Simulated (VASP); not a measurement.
# MgO (Fm-3m) in VASP: notebook

The runs below take MgO through vibrations by perturbation theory, elastic constants, with PBE.

Program: VASP 6.6.1. These are calculated values, not measurements. Logs are shortened: lines on timing, memory, paths and dates and some standing lists are left out, and cuts for length are marked.

## 1. The cell of the first run

Symmetry: Fm-3m, No. 225, cubic system. The conventional cell has a = 4.257 Å, b = 4.257 Å, c = 4.257 Å, α = 90.00°, β = 90.00°, γ = 90.00°. Within 2.8 Å of Mg (site symmetry m-3m) lie 6 O at 2.13 Å. O (site symmetry m-3m) has 6 Mg at 2.13 Å within 2.8 Å.

## 2. Vibrations by perturbation theory, PBE

File INCAR:

```
SYSTEM = MgO
ALGO = Normal
EDIFF = 1E-8
ENCUT = 520
GGA = PE
IBRION = 8
ISIF = 2
ISMEAR = 0
LASPH = .True.
LCHARG = .False.
LEPSILON = .True.
LREAL = .False.
LWAVE = .False.
NBANDS = 11
NELM = 80
NSW = 1
PREC = Accurate
SIGMA = 0.01
```

File KPOINTS:

```
k-points
0
Gamma
  8 8 8
  0 0 0
```

File POSCAR:

```
MgO
1.0
    0.0000000000      2.1287000000      2.1287000000
    2.1287000000      0.0000000000      2.1287000000
    2.1287000000      2.1287000000      0.0000000000
Mg O
1 1
Direct
    0.0000000000      0.0000000000      0.0000000000
    0.5000000000      0.5000000000      0.5000000000
```

Potentials or basis: VASP PAW PBE potentials, release 64 (Mg, O).

Run with:

```bash
$ cat potpaw_PBE.64/Mg/POTCAR potpaw_PBE.64/O/POTCAR > POTCAR
$ mpirun -np 1 vasp_std > vasp.out
```

OUTCAR:

```text
SYSTEM = MgO
   EDIFF = 1E-8
   ENCUT = 520
   GGA = PE
   IBRION = 8
   ISIF = 2
   ISMEAR = 0
   LASPH = .True.
   LEPSILON = .True.
   LREAL = .False.
   NELM = 80
   NSW = 1
   PREC = Accurate

 ion  position               nearest neighbor table
   1  0.000  0.000  0.000-   2 2.13   2 2.13   2 2.13   2 2.13   2 2.13   2 2.13
   2  0.500  0.500  0.500-   1 2.13   1 2.13   1 2.13   1 2.13   1 2.13   1 2.13

  LATTYP: Found a face centered cubic cell.
 ALAT       =     4.2574000000

  Lattice vectors:

 A1 = (   0.0000000000,   2.1287000000,   2.1287000000)
 A2 = (   2.1287000000,   0.0000000000,   2.1287000000)
 A3 = (   2.1287000000,   2.1287000000,   0.0000000000)

Analysis of symmetry for initial positions (statically):
=====================================================================
 Subroutine PRICEL returns:
 Original cell was already a primitive cell.

 Routine SETGRP: Setting up the symmetry group for a
 face centered cubic supercell.

 Subroutine GETGRP returns: Found 48 space group operations
 (whereof 48 operations were pure point group operations)
 out of a pool of 48 trial point group operations.

The static configuration has the point symmetry O_h .

Analysis of symmetry for dynamics (positions and initial velocities):
=====================================================================
 Subroutine PRICEL returns:
 Original cell was already a primitive cell.

 Routine SETGRP: Setting up the symmetry group for a
 face centered cubic supercell.

 Subroutine GETGRP returns: Found 48 space group operations
 (whereof 48 operations were pure point group operations)
 out of a pool of 48 trial point group operations.

The dynamic configuration has the point symmetry O_h .

 Subroutine INISYM returns: Found 48 space group operations
 (whereof 48 operations are pure point group operations),
 and found     1 'primitive' translations

----------------------------------------------------------------------------------------

                                     Primitive cell

  volume of cell :      19.2918

  direct lattice vectors                    reciprocal lattice vectors
     0.000000000  2.128700000  2.128700000    -0.234885141  0.234885141  0.234885141
     2.128700000  0.000000000  2.128700000     0.234885141 -0.234885141  0.234885141
     2.128700000  2.128700000  0.000000000     0.234885141  0.234885141 -0.234885141

  length of vectors
     3.010436410  3.010436410  3.010436410     0.406832998  0.406832998  0.406832998

  position of ions in fractional coordinates (direct lattice)
     0.000000000  0.000000000  0.000000000
     0.500000000  0.500000000  0.500000000

  ion indices of the primitive-cell ions
   primitive index   ion index
                 1           1
                 2           2

----------------------------------------------------------------------------------------

 KPOINTS: k-points

Automatic generation of k-mesh.
 Grid dimensions read from file:
 generate k-points for:    8    8    8

 Generating k-lattice:

  Cartesian coordinates                     Fractional coordinates (reciprocal lattice)
[... 484 lines left out ...]

 Free energy of the ion-electron system (eV)
  ---------------------------------------------------
  ---------------------------------------------------
  free energy    TOTEN  =        -0.12815108 eV

  energy without entropy =       -0.12815108

------------------------ aborting loop because EDIFF is reached ----------------------------------------

--------------------------------------- Ionic step        2  -------------------------------------------

------------------------ aborting loop because EDIFF is reached ----------------------------------------

--------------------------------------- Ionic step        3  -------------------------------------------

------------------------ aborting loop because EDIFF is reached ----------------------------------------

 PIEZOELECTRIC TENSOR FIELD DIRECTION 3  (e Angst)
 -----------------------------------------------------------------------------
    -0.00012  0.00000  0.00000           ( -0.00001  0.00000  0.00000)
     0.00000 -0.00012 -0.00000           (  0.00000 -0.00001  0.00000)
    -0.00000 -0.00000 -0.00020           (  0.00000  0.00000 -0.00001)

 PIEZOELECTRIC TENSOR FIELD DIRECTION 3  (C/m^2)
 -----------------------------------------------------------------------------
    -0.00010  0.00000  0.00000
     0.00000 -0.00010 -0.00000
    -0.00000 -0.00000 -0.00017

--------------------------------------- Ionic step        4  -------------------------------------------

------------------------ aborting loop because EDIFF is reached ----------------------------------------

[... ionic steps 5 to 6 ...]

--------------------------------------- Ionic step        7  -------------------------------------------

 Free energy of the ion-electron system (eV)
  ---------------------------------------------------
  ---------------------------------------------------
  free energy    TOTEN  =        -0.36012402 eV

  energy without entropy =       -0.36012402

------------------------ aborting loop because EDIFF is reached ----------------------------------------

 INTERNAL STRAIN TENSOR  FOR ION    2  DIRECTION 1   (eV/Angst):
 -----------------------------------------------------------------------------
    -0.00515  0.00000  0.00000
     0.00000  0.00698 -0.00000
    -0.00000 -0.00000  0.00698

 MACROSCOPIC STATIC DIELECTRIC TENSOR (including local field effects in DFT)
 ------------------------------------------------------
           3.177020    -0.000000     0.000000
          -0.000000     3.177020     0.000000
          -0.000000    -0.000000     3.177020
 ------------------------------------------------------

 PIEZOELECTRIC TENSOR (including local field effects)  for field in x, y, z        (e  Angst)
          XX          YY          ZZ          XY          YZ          ZX
  --------------------------------------------------------------------------------
  x     0.00000     0.00000     0.00000     0.00000     0.00000     0.00000
  y     0.00000     0.00000     0.00000     0.00000     0.00000     0.00000
  z     0.00000     0.00000     0.00000     0.00000     0.00000     0.00000

 PIEZOELECTRIC TENSOR (including local field effects)  for field in x, y, z        (C/m^2)
          XX          YY          ZZ          XY          YZ          ZX
  --------------------------------------------------------------------------------
  x     0.00000     0.00000     0.00000     0.00000     0.00000     0.00000
  y     0.00000     0.00000     0.00000     0.00000     0.00000     0.00000
  z     0.00000     0.00000     0.00000     0.00000     0.00000     0.00000

 BORN EFFECTIVE CHARGES (including local field effects) (in |e|, cummulative output)
 ---------------------------------------------------------------------------------
 ion    1
    1     1.98282     0.00000     0.00000
    2    -0.00000     1.98282     0.00000
    3     0.00000     0.00000     1.98282
 ion    2
    1    -1.98282     0.00000     0.00000
    2     0.00000    -1.98282    -0.00000
    3    -0.00000     0.00000    -1.98282

 INTERNAL STRAIN TENSOR FOR ION    2 for displacements in x,y,z  (eV/Angst):
          X           Y           Z          XY          YZ          ZX
  --------------------------------------------------------------------------------
  x     0.00000     0.00000     0.00000     0.00000     0.00000     0.00000
  y     0.00000     0.00000     0.00000     0.00000     0.00000     0.00000
  z     0.00000     0.00000     0.00000     0.00000     0.00000     0.00000

 SECOND DERIVATIVES (NOT SYMMETRIZED)
 ------------------------------------
               1X          1Y          1Z          2X          2Y          2Z
  1X    -4.728563    0.000000    0.000000    4.728563    0.000000    0.000000
  1Y     0.000000   -4.728563    0.000000    0.000000    4.728563    0.000000
  1Z     0.000000    0.000000   -4.728563    0.000000    0.000000    4.728563
  2X     4.744142    0.000000    0.000000   -4.744142    0.000000    0.000000
  2Y     0.000000    4.744142    0.000000    0.000000   -4.744142    0.000000
  2Z     0.000000    0.000000    4.744142    0.000000    0.000000   -4.744142

 Eigenvectors and eigenvalues of the dynamical matrix
 ----------------------------------------------------

   1 f  =   10.955144 THz    68.833201 2PiTHz  365.424273 cm-1    45.306815 meV
             X         Y         Z           dx          dy          dz
      0.000000  0.000000  0.000000     0.000000    0.629433    0.000000
      2.128700  2.128700  2.128700     0.000000   -0.777055    0.000000
[... 21 lines left out ...]
   6 f/i=    0.008812 THz     0.055368 2PiTHz    0.293937 cm-1     0.036444 meV
             X         Y         Z           dx          dy          dz
      0.000000  0.000000  0.000000     0.000000    0.000000    0.777055
      2.128700  2.128700  2.128700     0.000000    0.000000    0.629433

--------------------------------------------------------------------------------------------------------

 MACROSCOPIC STATIC DIELECTRIC TENSOR IONIC CONTRIBUTION
 ------------------------------------------------------
           7.785989     0.000000     0.000000
           0.000000     7.785989     0.000000
           0.000000     0.000000     7.785989
 ------------------------------------------------------

 ELASTIC MODULI CONTR FROM IONIC RELAXATION (kBar)
 Direction    XX          YY          ZZ          XY          YZ          ZX
 --------------------------------------------------------------------------------
 XX           0.0000      0.0000      0.0000      0.0000      0.0000      0.0000
 YY           0.0000      0.0000      0.0000      0.0000      0.0000      0.0000
 ZZ           0.0000      0.0000      0.0000      0.0000      0.0000      0.0000
 XY           0.0000      0.0000      0.0000      0.0000      0.0000      0.0000
 YZ           0.0000      0.0000      0.0000      0.0000      0.0000      0.0000
 ZX           0.0000      0.0000      0.0000      0.0000      0.0000      0.0000
 --------------------------------------------------------------------------------

 PIEZOELECTRIC TENSOR IONIC CONTR  for field in x, y, z        (C/m^2)
          XX          YY          ZZ          XY          YZ          ZX
  --------------------------------------------------------------------------------
  x     0.00000     0.00000     0.00000     0.00000     0.00000     0.00000
  y     0.00000     0.00000     0.00000     0.00000     0.00000     0.00000
  z     0.00000     0.00000     0.00000     0.00000     0.00000     0.00000
```

Wall time 75 s (1 thread of AMD EPYC 9R14 (Zen 4), shared host); peak memory 0.14 GiB.

Results:

| Item | Value |
| --- | --- |
| Electronic dielectric tensor (diagonal) | 3.18 |
| Born charges (mean of the diagonal) | Mg +1.98; O -1.98 e |
| Highest phonon frequency at Γ, LO-TO splitting left out | 365 cm⁻¹ |

Phonon frequencies in cm⁻¹ (negative: imaginary):
| q point | frequencies |
| --- | --- |
| (0.000, 0.000, 0.000) | 0 0 0 365 365 365 |

Electronic dielectric tensor:
```
3.18 0.00 0.00
0.00 3.18 0.00
0.00 0.00 3.18
```

Born effective charge tensors (e):
atom 1, Mg
```
1.98 0.00 0.00
0.00 1.98 0.00
0.00 0.00 1.98
```
atom 2, O
```
-1.98  0.00  0.00
 0.00 -1.98  0.00
 0.00  0.00 -1.98
```

Caveat: the cell wasn't relaxed at this level first, which shifts response properties.

## 3. Elastic constants, PBE

File INCAR:

```
SYSTEM = MgO
PREC = Accurate ; ENCUT = 600
EDIFF = 1E-8 ; ISMEAR = 0
SIGMA = 0.01 ; LREAL = .FALSE.
LASPH = .TRUE. ; NELM = 100
ALGO = Normal ; ISIF = 3
LWAVE = .FALSE. ; LCHARG = .FALSE.
GGA = PE ; IBRION = 6
NFREE = 2 ; POTIM = 0.015
NSW = 1
```

File KPOINTS:

```
Automatic mesh
0
G
  8 8 8
  0 0 0
```

POSCAR is that of step 2.

Potentials or basis: VASP PAW PBE potentials, release 64 (Mg, O).

Run with:

```bash
$ cat potpaw_PBE.64/Mg/POTCAR potpaw_PBE.64/O/POTCAR > POTCAR
$ mpirun -np 1 vasp_std > vasp.out
```

OUTCAR:

```text
SYSTEM = MgO
   PREC = Accurate
   ENCUT = 600
   EDIFF = 1E-8
   ISMEAR = 0
   LREAL = .FALSE.
   LASPH = .TRUE.
   NELM = 100
   ISIF = 3
   GGA = PE
   IBRION = 6
   NFREE = 2
   POTIM = 0.015
   NSW = 1

 ion  position               nearest neighbor table
   1  0.000  0.000  0.000-   2 2.13   2 2.13   2 2.13   2 2.13   2 2.13   2 2.13
   2  0.500  0.500  0.500-   1 2.13   1 2.13   1 2.13   1 2.13   1 2.13   1 2.13

  LATTYP: Found a face centered cubic cell.
 ALAT       =     4.2574000000

  Lattice vectors:

 A1 = (   0.0000000000,   2.1287000000,   2.1287000000)
 A2 = (   2.1287000000,   0.0000000000,   2.1287000000)
 A3 = (   2.1287000000,   2.1287000000,   0.0000000000)

Analysis of symmetry for initial positions (statically):
=====================================================================
 Subroutine PRICEL returns:
 Original cell was already a primitive cell.

 Routine SETGRP: Setting up the symmetry group for a
 face centered cubic supercell.

 Subroutine GETGRP returns: Found 48 space group operations
 (whereof 48 operations were pure point group operations)
 out of a pool of 48 trial point group operations.

The static configuration has the point symmetry O_h .

[... 632 lines left out ...]
  Total       -0.1538724     -0.1625668     -0.1625668      0.0000000      0.0000000      0.0000000
  in kB      -12.7790343    -13.5010940    -13.5010940      0.0000000      0.0000000      0.0000000
  external PRESSURE =     -13.2604074 kB  Pullay stress =       0.0000000 kB
[... 17 lines left out ...]
  FREE ENERGIE OF THE ION-ELECTRON SYSTEM (eV)
  ---------------------------------------------------
  free  energy   TOTEN  =       -11.9140927247 eV

  energy  without entropy=      -11.9140927247  energy(sigma->0) =      -11.91409272

 INTERNAL STRAIN TENSORS FROM STRAINED CELLS
 ============================================

 INTERNAL STRAIN TENSOR FOR ION    1 for displacements in x,y,z  (eV/Angst):
          X           Y           Z          XY          YZ          ZX
  --------------------------------------------------------------------------------
  x     0.00000    -0.00000    -0.00000    -0.00000     0.00000     0.00000
  y    -0.00000     0.00000     0.00000     0.00000     0.00000     0.00000
  z     0.00000    -0.00000    -0.00000     0.00000     0.00000     0.00000

 INTERNAL STRAIN TENSORS FROM DISPLACED ATOMS
 ============================================

 INTERNAL STRAIN TENSOR FOR ION    1 for displacements in x,y,z  (eV/Angst):
          X           Y           Z          XY          YZ          ZX
  --------------------------------------------------------------------------------
  x     0.00000     0.00000     0.00000     0.00000     0.00000     0.00000
  y     0.00000     0.00000     0.00000     0.00000     0.00000     0.00000
  z     0.00000     0.00000     0.00000     0.00000     0.00000     0.00000

 INTERNAL STRAIN TENSOR FOR ION    2 for displacements in x,y,z  (eV/Angst):
          X           Y           Z          XY          YZ          ZX
  --------------------------------------------------------------------------------
  x     0.00000     0.00000     0.00000     0.00000     0.00000     0.00000
  y     0.00000     0.00000     0.00000     0.00000     0.00000     0.00000
  z     0.00000     0.00000     0.00000     0.00000     0.00000     0.00000

 Eigenvectors and eigenvalues of the dynamical matrix
 ----------------------------------------------------

   1 f  =   10.948604 THz    68.792108 2PiTHz  365.206119 cm-1    45.279767 meV
             X         Y         Z           dx          dy          dz
      0.000000  0.000000  0.000000     0.000000    0.630055    0.000000
      2.128700  2.128700  2.128700     0.000000   -0.776551    0.000000
[... 21 lines left out ...]
   6 f/i=    0.000044 THz     0.000278 2PiTHz    0.001476 cm-1     0.000183 meV
             X         Y         Z           dx          dy          dz
      0.000000  0.000000  0.000000     0.000000    0.000000    0.776551
      2.128700  2.128700  2.128700     0.000000    0.000000    0.630055

--------------------------------------------------------------------------------------------------------

 ELASTIC MODULI CONTR FROM IONIC RELAXATION (kBar)
 Direction    XX          YY          ZZ          XY          YZ          ZX
 --------------------------------------------------------------------------------
 XX           0.0000      0.0000      0.0000      0.0000      0.0000      0.0000
 YY           0.0000      0.0000      0.0000      0.0000      0.0000      0.0000
 ZZ           0.0000      0.0000      0.0000      0.0000      0.0000      0.0000
 XY           0.0000      0.0000      0.0000      0.0000      0.0000      0.0000
 YZ           0.0000      0.0000      0.0000      0.0000      0.0000      0.0000
 ZX           0.0000      0.0000      0.0000      0.0000      0.0000      0.0000
 --------------------------------------------------------------------------------

 TOTAL ELASTIC MODULI (kBar)
 Direction    XX          YY          ZZ          XY          YZ          ZX
 --------------------------------------------------------------------------------
 XX        2644.2570    893.4662    893.4662      0.0000     -0.0000     -0.0000
 YY         893.4662   2644.2570    893.4662      0.0000      0.0000      0.0000
 ZZ         893.4662    893.4662   2644.2570      0.0000      0.0000     -0.0000
 XY           0.0000      0.0000      0.0000   1417.9304      0.0000      0.0000
 YZ          -0.0000      0.0000      0.0000      0.0000   1417.9304      0.0000
 ZX          -0.0000      0.0000     -0.0000      0.0000      0.0000   1417.9304
 --------------------------------------------------------------------------------
```

OSZICAR:

```text
N       E                     dE             d eps       ncg     rms          rms(c)
DAV:   1     0.220024154080E+02    0.22002E+02   -0.52012E+03   536   0.994E+02
DAV:   2    -0.128613029100E+02   -0.34864E+02   -0.32311E+02   520   0.151E+02
DAV:   3    -0.134681791666E+02   -0.60688E+00   -0.60688E+00   592   0.244E+01
[... 178 lines left out ...]
DAV:   3    -0.119140996903E+02    0.55212E-03   -0.13143E-03  1256   0.397E-01    0.371E-02
DAV:   4    -0.119140925688E+02    0.71215E-05   -0.26721E-04  1088   0.173E-01    0.219E-02
DAV:   5    -0.119140927734E+02   -0.20460E-06   -0.16903E-05  1064   0.458E-02    0.135E-02
DAV:   6    -0.119140927244E+02    0.49024E-07   -0.32911E-06  1136   0.229E-02    0.131E-03
DAV:   7    -0.119140927171E+02    0.72924E-08   -0.36991E-07  1104   0.668E-03    0.864E-04
DAV:   8    -0.119140927247E+02   -0.75743E-08   -0.22976E-08  1016   0.166E-03
  17 F= -.11914093E+02 E0= -.11914093E+02  d E =-.947784E-28
```

stdout:

```text
POSCAR found type information on POSCAR MgO
 POSCAR found :  2 types and       2 ions
 scaLAPACK will be used
 LDA part: xc-table for (Slater+PW92), standard interpolation
 POSCAR, INCAR and KPOINTS ok, starting setup
 FFT: planning ... GRIDC
 FFT: planning ... GRID_SOFT
 FFT: planning ... GRID
 WAVECAR not read
 entering main loop
 Found     2 degrees of freedom:
 Adding 6 more for cell shape distortion
 Finite differences POTIM= 0.01500 DOF=   8
 bond charge predicted
 Finite differences progress:
 bond charge predicted
 Finite differences progress:
 bond charge predicted
 Finite differences progress:
 bond charge predicted
 Finite differences progress:
 bond charge predicted
 Finite differences progress:
 bond charge predicted
 Finite differences progress:
 bond charge predicted
 Finite differences progress:
 bond charge predicted
 Finite differences progress:
 bond charge predicted
 Finite differences progress:
 bond charge predicted
 Finite differences progress:
 bond charge predicted
 Finite differences progress:
 bond charge predicted
 Finite differences progress:
 bond charge predicted
 Finite differences progress:
 bond charge predicted
 Finite differences progress:
 bond charge predicted
 Finite differences progress:
 bond charge predicted
 Finite differences progress:
```

Wall time 1.8 min (1 thread of AMD EPYC 9R14 (Zen 4), shared host); peak memory 0.17 GiB.

What came out:

```
Elastic constants C11, C12, C44                         : 263, 88, 142 GPa
Voigt bulk modulus                                      : 146 GPa
Highest phonon frequency at Γ, LO-TO splitting left out : 365 cm⁻¹
```

Phonon frequencies in cm⁻¹ (negative: imaginary):
| q point | frequencies |
| --- | --- |
| (0.000, 0.000, 0.000) | 0 0 0 365 365 365 |

Elastic tensor in Voigt notation (GPa, in the Cartesian axes of the cell as first typed):
```
263  88  88   0   0   0
 88 263  88   0   0   0
 88  88 263   0   0   0
  0   0   0 142   0   0
  0   0   0   0 142   0
  0   0   0   0   0 142
```

Clamped-ion elastic tensor (GPa):
```
263  88  88   0   0   0
 88 263  88   0   0   0
 88  88 263   0   0   0
  0   0   0 142   0   0
  0   0   0   0 142   0
  0   0   0   0   0 142
```

Note on the elastic constants: the cell is under a tension of 1.3 GPa (a pressure of −1.3 GPa), the mean of the first three numbers on OUTCAR's first "in kB" line. That line isn't among those quoted here. With IBRION = 6, VASP's tables follow a convention in which the nine constants of the upper-left block (C11, C12, …, C33) lack the cell's pressure, while stability, moduli and sound speeds follow from the slopes of stress against strain, which include it. So 1.3 GPa was taken from those nine, and the others, such as C44, are unchanged. That makes C11 263 GPa in place of 264, and the Voigt bulk modulus 146 GPa in place of 148. The table in the OUTCAR excerpt is as VASP printed it.

Caveat: the cell is under stress, which shifts elastic constants.
